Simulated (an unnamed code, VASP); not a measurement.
## Ca in VASP and in the unnamed code

The input INCAR:

```
PREC = Accurate ; ENCUT = 520
EDIFF = 1E-7 ; ISMEAR = -1
SIGMA = 0.1 ; LREAL = F
LASPH = T ; NELM = 100
ALGO = Normal ; ISIF = 2
LWAVE = F ; LCHARG = F
GGA = CA ; NBANDS = 11
```

KPOINTS

```
regular mesh
0
Gamma
  15 15 15
```

File POSCAR:

```
Ca
1.0
    0.0000000000      2.6714532750      2.6714532750
    2.6714532750      0.0000000000      2.6714532750
    2.6714532750      2.6714532750      0.0000000000
Ca
1
Direct
    0.0000000000      0.0000000000      0.0000000000
```

Input for the unnamed code:

```yaml
crystal:
  lattice:
    - [0.0, 2.671453275, 2.671453275]
    - [2.671453275, 0.0, 2.671453275]
    - [2.671453275, 2.671453275, 0.0]
  atoms:
    - { symbol: Ca, position: [0.0, 0.0, 0.0] }
hamiltonian:
  xc: lda
  pseudopotentials:
    kind: paw
    paw:
      Ca: "pseudopotentials/Ca.paw"
basis:
  ecutwfc: 420
  fft_grid_basis: typed
kpoints:
  mp_grid: { grid: [15, 15, 15], shift: [0, 0, 0] }
magnetization:
  spin_polarized: false
scf:
  occupations: { method: fermi_dirac, width: 0.1 }
  lower_state_search: "off"
output:
  stress: true
  write_density: true
  write_potential: true
  elf: true
  volumetric_format: npy
```

Alike in both runs: task single point; functional LDA; k mesh 15 × 15 × 15; occupations fermi-dirac, width 0.1 eV; no spin polarisation.

|  | VASP | unnamed code |
| --- | --- | --- |
| version | VASP 6.6.1 | unnamed code |
| potentials or method | VASP PAW LDA potentials, release 64 (Ca_sv), cutoff 520 eV | plane waves (420 eV) with PAW, scalar-relativistic |
| valence electrons in the cell | 10 | 10 |

|  | VASP | unnamed code | unnamed code less VASP |
| --- | --- | --- | --- |
| pressure (GPa) | 0.0 | 0.0 | -0.01 |

LDA's correlation is that of Perdew and Zunger in VASP and of Perdew and Wang (1992) in the unnamed code.

How long it took:

- unnamed code: 0.78 s of wall time on 2 threads of an Intel Xeon 6975P-C (Granite Rapids), started by `dft run input.yaml --threads 2 --pin off --max-ram 5120MiB --backend cpu --events-out ev --progress --plain --runs-dir out`.

Each run was timed once on a host shared with other jobs, which can slow it. A run may also have computed things that aren't shown. The unnamed code was a development build.
